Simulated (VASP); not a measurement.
# Al in VASP: single point with PBE

Aim: the single point of Al with PBE.

All numbers are computed with VASP 6.6.1; they aren't measurements. Logs are shortened: lines on timing, memory, paths and dates and some standing lists are left out, and cuts for length are marked.

**1. The cell of the first run**

The cell holds a slab with vacuum, 4 atoms: a = 2.936 Å, b = 2.936 Å, c = 28.019 Å, α = 90.00°, β = 90.00°, γ = 120.00°.

**2. Single point, PBE**

INCAR reads:

```
  ALGO = Normal
  DIPOL = 0.5 0.5 0.657
  EDIFF = 1E-6
  ENCUT = 400
  GGA = PE
  GGA_COMPAT = F
  IDIPOL = 3
  ISIF = 2
  ISMEAR = 1
  LASPH = T
  LCHARG = T
  LDIPOL = T
  LELF = T
  LREAL = F
  LVACPOTAV = T
  LVHAR = T
  LWAVE = F
  NBANDS = 14
  NELM = 120
  NELMDL = -8
  PREC = Accurate
  SIGMA = 0.1
```

KPOINTS reads:

```
k-points
0
Gamma
  21 21 1
```

POSCAR reads:

```
Al
1.0
    2.9361876912      0.0000000000      0.0000000000
   -1.4680938456      2.5428131308      0.0000000000
    0.0000000000      0.0000000000     28.0189837908
Al
4
Direct
    0.0000000000      1.0000000000      0.5381719500
    0.6666666667      0.3333333333      0.6165762896
    0.3333333333      0.6666666667      0.6959336952
    0.0000000000      1.0000000000      0.7765563911
```

Potentials or basis: VASP PAW PBE potentials, release 64 (Al).

Run with:

```bash
$ cat potpaw_PBE.64/Al/POTCAR > POTCAR
$ mpirun -np 1 vasp_std > vasp.out
```

OUTCAR:

```text
EDIFF = 1E-6
   ENCUT = 400
   GGA = PE
   ISIF = 2
   ISMEAR = 1
   LASPH = T
   LREAL = F
   NELM = 120
   NELMDL = -8
   PREC = Accurate

 ion  position               nearest neighbor table
   1  0.000  0.000  0.538-   2 2.77   2 2.77   2 2.77
   2  0.667  0.333  0.617-   1 2.77   1 2.77   1 2.77   3 2.80   3 2.80   3 2.80
   3  0.333  0.667  0.696-   2 2.80   2 2.80   2 2.80   4 2.82   4 2.82   4 2.82
   4  0.000  0.000  0.777-   3 2.82   3 2.82   3 2.82

  LATTYP: Found a hexagonal cell.
 ALAT       =     2.9361876912
 C/A-ratio  =     9.5426405726

  Lattice vectors:

 A1 = (   2.9361876912,   0.0000000000,   0.0000000000)
 A2 = (  -1.4680938456,   2.5428131308,   0.0000000000)
 A3 = (   0.0000000000,   0.0000000000,  28.0189837908)

Analysis of symmetry for initial positions (statically):
=====================================================================
 Subroutine PRICEL returns:
 Original cell was already a primitive cell.

 Routine SETGRP: Setting up the symmetry group for a
 hexagonal supercell.

 Subroutine GETGRP returns: Found  6 space group operations
 (whereof  6 operations were pure point group operations)
 out of a pool of 24 trial point group operations.

The static configuration has the point symmetry C_3v.

Analysis of symmetry for dynamics (positions and initial velocities):
=====================================================================
 Subroutine PRICEL returns:
 Original cell was already a primitive cell.

 Routine SETGRP: Setting up the symmetry group for a
 hexagonal supercell.

 Subroutine GETGRP returns: Found  6 space group operations
 (whereof  6 operations were pure point group operations)
 out of a pool of 24 trial point group operations.

The dynamic configuration has the point symmetry C_3v.

 Subroutine INISYM returns: Found  6 space group operations
 (whereof  6 operations are pure point group operations),
 and found     1 'primitive' translations

----------------------------------------------------------------------------------------

                                     Primitive cell

  volume of cell :     209.1947

  direct lattice vectors                    reciprocal lattice vectors
     2.936187691  0.000000000  0.000000000     0.340577683  0.196632617  0.000000000
    -1.468093846  2.542813131  0.000000000     0.000000000  0.393265234  0.000000000
     0.000000000  0.000000000 28.018983791     0.000000000  0.000000000  0.035690088

  length of vectors
     2.936187691  2.936187691 28.018983791     0.393265234  0.393265234  0.035690088

  position of ions in fractional coordinates (direct lattice)
     0.000000000  0.000000000  0.538171950
     0.666666667  0.333333333  0.616576290
     0.333333333  0.666666667  0.695933695
     0.000000000  0.000000000  0.776556391

  ion indices of the primitive-cell ions
   primitive index   ion index
                 1           1
                 2           2
                 3           3
                 4           4

----------------------------------------------------------------------------------------

 KPOINTS: k-points

Automatic generation of k-mesh.
 Grid dimensions read from file:
 generate k-points for:   21   21    1

 Generating k-lattice:

  Cartesian coordinates                     Fractional coordinates (reciprocal lattice)
     0.016217985  0.009363458  0.000000000     0.047619048  0.000000000  0.000000000
     0.000000000  0.018726916  0.000000000     0.000000000  0.047619048  0.000000000
     0.000000000  0.000000000  0.035690088     0.000000000  0.000000000  1.000000000

  Length of vectors
     0.018726916  0.018726916  0.035690088

  Shift w.r.t. Gamma in fractional coordinates (k-lattice)
     0.000000000  0.000000000  0.000000000

 Subroutine IBZKPT returns following result:
 ===========================================

 Found     48 irreducible k-points:

 Following reciprocal coordinates:
            Coordinates               Weight
  0.000000  0.000000  0.000000      1.000000
  0.047619  0.000000  0.000000      6.000000
  0.095238 -0.000000  0.000000      6.000000
  0.142857  0.000000  0.000000      6.000000
  0.190476 -0.000000  0.000000      6.000000
  0.238095  0.000000  0.000000      6.000000
[... 16 lines left out ...]
  0.142857  0.095238  0.000000     12.000000
  0.190476  0.095238  0.000000     12.000000
 [... further k-points ...]
   k-points           NKPTS =     48   k-points in BZ     NKDIM =     48   number of bands    NBANDS=     14
   number of dos      NEDOS =    301   number of ions     NIONS =      4
   total plane-waves  NPLWV =  76800
   dimension x,y,z NGX =    20 NGY =   20 NGZ =  192
   dimension x,y,z NGXF=    40 NGYF=   40 NGZF=  384
   ions per type =               4
   NGX,Y,Z   is equivalent  to a cutoff of  11.32, 11.32, 11.39 a.u.
   NGXF,Y,Z  is equivalent  to a cutoff of  22.65, 22.65, 22.78 a.u.
 SYSTEM =  unknown system
   PREC   = accura    normal or accurate (medium, high low for compatibility)
   ISTART =      0    job   : 0-new  1-cont  2-samecut
   ICHARG =      2    charge: 1-file 2-atom 10-const
   ISPIN  =      1    spin polarized calculation?
   LNONCOLLINEAR =      F non collinear calculations
   LSORBIT =      F    spin-orbit coupling
   LASPH  =      T    aspherical Exc in radial PAW
   ENCUT  =  400.0 eV  29.40 Ry    5.42 a.u.   4.79  4.79 45.69*2*pi/ulx,y,z
   NELM   =    120;   NELMIN=  2; NELMDL= -8     # of ELM steps
   EDIFF  = 0.1E-05   stopping-criterion for ELM
   LREAL  =      F    real-space projection
   EDIFFG = 0.1E-04   stopping-criterion for IOM
   NSW    =      0    number of steps for IOM
   IBRION =     -1    ionic relax: 0-MD 1-quasi-New 2-CG
   NFREE  =      0    steps in history (QN), initial steepest desc. (CG)
   ISIF   =      2    stress and relaxation
   ISYM   =      2    0-nonsym 1-usesym 2-fastsym
   POTIM  = 0.5000    time-step for ionic-motion
   TEBEG  =    0.0;   TEEND  =   0.0 temperature during run
   PSTRESS=    0.0 pullay stress
   NELECT =      12.0000    total number of electrons
   NUPDOWN=      -1.0000    fix difference up-down
   EMIN   =  10.00;   EMAX   =-10.00  energy-range for DOS
   EFERMI =   0.00;   METHOD = LEGACY
   ISMEAR =     1;   SIGMA  =   0.10  broadening in eV -4-tet -1-fermi 0-gaus
   EFERMI_NEDOS =   21; number of points for ismear=-14 and -15
   IALGO  =     38    algorithm
   IMIX   =      4    mixing-type and parameters
     AMIX     =   0.40;   BMIX     =  1.00
     AMIX_MAG =   1.60;   BMIX_MAG =  1.00
  volume/ion in A,a.u.               =      52.30       352.93
  Fermi-wavevector in a.u.,A,eV,Ry     =   0.631372  1.193119  5.423692  0.398630
  Thomas-Fermi vector in A             =   1.694324
   LORBIT       =      0    0 simple, 1 ext, 2 COOP (PROOUT), +10 PAW based schemes
   GGA     = PE    functional components
   LHFCALC =     F    Hartree Fock is set to
   AEXX    =    0.0000 exact exchange contribution
   IVDW    =     0    specifies the selected vdW correction
   LEPSILON=     F    determine dielectric tensor
   LRPA    =     F    only Hartree local field effects (RPA)
 non-spin polarized calculation
 Methfessel and Paxton  Order N= 1 SIGMA  =   0.10
  energy-cutoff  :      400.00
  volume of cell :      209.19
 maximum number of plane-waves:      3835
 NGX is ok and might be reduce to    20

 dipolmoment           0.000000      0.000000      0.043952 electrons x Angstroem

 number of electron      12.0000000 magnetization

 dipolmoment           0.000000      0.000000     -0.001275 electrons x Angstroem

 Free energy of the ion-electron system (eV)
  ---------------------------------------------------
  ext. energy  EPLUGINS =         0.00000000
  ---------------------------------------------------
  free energy    TOTEN  =       -14.13712142 eV

  energy without entropy =      -14.13787824  energy(sigma->0) =      -14.13737369

 E-fermi :  -0.0925     XC(G=0):  -3.9016

 val. band max:       -0.1152772325   @ k =   0.3333   0.1905   0.0000
 cond. band min:      -0.0810207071   @ k =   0.2381   0.1905   0.0000
 fundamental gap:      0.0342565255
 Fermi energy:        -0.0925437547

 k-point     1 :       0.0000    0.0000    0.0000
  band No.  band energies     occupation
      1     -10.8267      2.00000
      2      -9.6834      2.00000
      3      -7.8892      2.00000
      4      -5.4348      2.00000
      5      -3.0894      2.00000
      6       0.0194     -0.06695
      7       2.4310      0.00000
      8       3.5521      0.00000
      9       3.8410      0.00000
     10       4.6020      0.00000
     11       4.7185      0.00000
     12       6.1840      0.00000
     13       6.2952      0.00000
     14       8.2867      0.00000

 k-point     2 :       0.0476    0.0000    0.0000
  band No.  band energies     occupation
      1     -10.7749      2.00000
      2      -9.6319      2.00000
      3      -7.8381      2.00000
      4      -5.3839      2.00000
      5      -3.0409      2.00000
      6       0.0676     -0.04603
      7       2.4796      0.00000
      8       3.6032      0.00000
      9       3.8930      0.00000
     10       4.6516      0.00000
     11       4.7695      0.00000
     12       6.2317      0.00000
     13       6.3413      0.00000
     14       8.2872      0.00000

 k-point     3 :       0.0952   -0.0000    0.0000
  band No.  band energies     occupation
      1     -10.6197      2.00000
      2      -9.4777      2.00000
      3      -7.6852      2.00000
      4      -5.2311      2.00000
      5      -2.8958      2.00000
      6       0.2114     -0.00015
      7       2.6233      0.00000
      8       3.7556      0.00000
      9       4.0486      0.00000
     10       4.7972      0.00000
     11       4.9206      0.00000
     12       6.3463      0.00000
     13       6.4579      0.00000
     14       6.9936      0.00000

 k-point     4 :       0.1429    0.0000    0.0000
  band No.  band energies     occupation
      1     -10.3614      2.00000
      2      -9.2209      2.00000
      3      -7.4306      2.00000
      4      -4.9772      2.00000
      5      -2.6541      2.00000
      6       0.4479     -0.00000
      7       2.8515      0.00000
      8       4.0007      0.00000
      9       4.3021      0.00000
     10       4.9419      0.00000
     11       5.1422      0.00000
     12       5.4176      0.00000
     13       6.1801      0.00000
     14       6.6435      0.00000

 k-point     5 :       0.1905   -0.0000    0.0000
  band No.  band energies     occupation
      1     -10.0005      2.00000
      2      -8.8623      2.00000
      3      -7.0751      2.00000
      4      -4.6231      2.00000
      5      -2.3169      2.00000
      6       0.7660     -0.00000
      7       3.0296      0.00000
      8       3.7229      0.00000
      9       4.4091      0.00000
     10       4.6004      0.00000
     11       4.6918      0.00000
[... 276 lines left out ...]
 k-point    22 :       0.0952    0.0952    0.0000
  band No.  band energies     occupation
      1     -10.2066      2.00000
      2      -9.0671      2.00000
      3      -7.2781      2.00000
      4      -4.8252      2.00000
      5      -2.5094      2.00000
      6       0.5879     -0.00000
      7       2.9827      0.00000
      8       4.1437      0.00000
      9       4.4507      0.00000
     10       5.0487      0.00000
     11       5.1862      0.00000
     12       5.5372      0.00000
     13       5.5490      0.00000
     14       6.2597      0.00000

 k-point    23 :       0.1429    0.0952    0.0000
  band No.  band energies     occupation
      1      -9.8461      2.00000
      2      -8.7088      2.00000
      3      -6.9231      2.00000
      4      -4.4719      2.00000
      5      -2.1726      2.00000
      6       0.9016     -0.00000
      7       3.1447      0.00000
      8       3.8456      0.00000
      9       4.4656      0.00000
     10       4.7254      0.00000
     11       4.7528      0.00000
     12       4.9033      0.00000
     13       5.5664      0.00000
     14       5.6741      0.00000

 k-point    24 :       0.1905    0.0952    0.0000
  band No.  band energies     occupation
      1      -9.3839      2.00000
      2      -8.2495      2.00000
      3      -6.4681      2.00000
      4      -4.0203      2.00000
      5      -1.7427      2.00000
      6       1.2131     -0.00000
      7       2.1638      0.00000
      8       3.2057      0.00000
      9       3.6979      0.00000
     10       4.2718      0.00000
     11       4.7503      0.00000
     12       5.0482      0.00000
     13       5.2601      0.00000
     14       5.3369      0.00000

 [... further k-points ...]

------------------------ aborting loop because EDIFF is reached ----------------------------------------

  FORCE on cell =-STRESS in cart. coord.  units (eV):
  Direction    XX          YY          ZZ          XY          YZ          ZX
  --------------------------------------------------------------------------------------
  -------------------------------------------------------------------------------------
  Total       -1.8176982     -1.8176982      0.7110439      0.0000000     -0.0000000      0.0000000
  in kB      -13.9213614    -13.9213614      5.4457332      0.0000000     -0.0000000      0.0000000
  external PRESSURE =      -7.4656632 kB  Pullay stress =       0.0000000 kB

 VOLUME and BASIS-vectors are now :
 -----------------------------------------------------------------------------
  energy-cutoff  :      400.00
  volume of cell :      209.19
      direct lattice vectors                 reciprocal lattice vectors
     2.936187691  0.000000000  0.000000000     0.340577683  0.196632617  0.000000000
    -1.468093846  2.542813131  0.000000000     0.000000000  0.393265234  0.000000000
     0.000000000  0.000000000 28.018983791     0.000000000  0.000000000  0.035690088

 POSITION                                       TOTAL-FORCE (eV/Angst)
 -----------------------------------------------------------------------------------
      0.00000      0.00000     15.07903         0.000000     -0.000000     -0.248641
      1.46809      0.84760     17.27584        -0.000000     -0.000000      0.210526
     -0.00000      1.69521     19.49935        -0.000000     -0.000000     -0.000796
      0.00000      0.00000     21.75832         0.000000      0.000000      0.038911
 -----------------------------------------------------------------------------------
    total drift:                               -0.000000      0.000000     -0.000006

  FREE ENERGIE OF THE ION-ELECTRON SYSTEM (eV)
  ---------------------------------------------------
  free  energy   TOTEN  =       -14.1371214170 eV

  energy  without entropy=      -14.1378782437  energy(sigma->0) =      -14.13737369

 vacuum level on the upper side and lower side of the slab         3.798         3.829
```

Run time: 2.6 min. Hardware: 1 thread of Intel Xeon 8481C, shared host; peak memory 0.28 GiB.

What came out:

```yaml
Free_energy: -14.1371 eV
Largest_force: 0.249 eV/Å
Band_gap_on_the_k_mesh: zero (bands 6 and 7 overlap by 2.41 eV)
```

Forces on the atoms (eV/Å):
```
Al   0.000  0.000 -0.249
Al   0.000  0.000  0.211
Al   0.000  0.000 -0.001
Al   0.000  0.000  0.039
```

Levels at points of the mesh, in eV from the Fermi level:
```tsv
k point	band 3	band 4	band 5	band 6	band 7	band 8	band 9	band 10
(0.00, 0.00, 0.00)	-7.80	-5.34	-3.00	0.11	2.52	3.64	3.93	4.69
```

The gap in the log of VASP goes by the Fermi energy; the results here count the filled bands.